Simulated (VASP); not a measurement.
# Te2Pt: single point with PBE+D3(BJ)

The system is Te2Pt, a slab with vacuum.

```xyz
3
Lattice="4.0800 0.0000 0.0000 -2.0400 3.5334 0.0000 0.0000 0.0000 31.4384" Properties=species:S:1:pos:R:3 pbc="T T T"
Te    2.0400    1.1778   14.3842
Te    0.0000    2.3556   17.0542
Pt    0.0000    0.0000   15.7192
```

```
Program             : VASP 6.6.1
Task                : single point
Functional          : PBE
Dispersion          : D3(BJ)
Potentials or basis : VASP PAW PBE potentials, release 64 (Te, Pt)
Cutoff              : 400 eV
k mesh              : 9 × 9 × 1
Occupations         : gaussian, width 0.02 eV
Spin                : no spin polarisation
```

```json
{
 "Largest force": "0.183 eV/Å",
 "Band gap on the k mesh": "0.78 eV (least direct gap 0.84 eV)",
 "Dispersion energy per atom": "-0.331 eV"
}
```

Forces on the atoms (eV/Å):
```
Te   0.000  0.000 -0.183
Te   0.000  0.000  0.183
Pt   0.000  0.000  0.000
```

Levels at points of the mesh, in eV from the valence-band top:
| k point | band 7 | band 8 | band 9 | band 10 | band 11 | band 12 | band 13 | band 14 | band 15 | band 16 |
| --- | --- | --- | --- | --- | --- | --- | --- | --- | --- | --- |
| (0.00, 0.00, 0.00) | -3.21 | -1.69 | -0.47 | -0.07 | -0.07 | 2.32 | 2.32 | 3.86 | 4.03 | 4.68 |

Wall time 120 s on 1 thread of Intel Xeon 8481C (shared host), peak memory 0.44 GiB.

Caveat: spin-orbit coupling is left out, which moves the levels of the heavy elements.
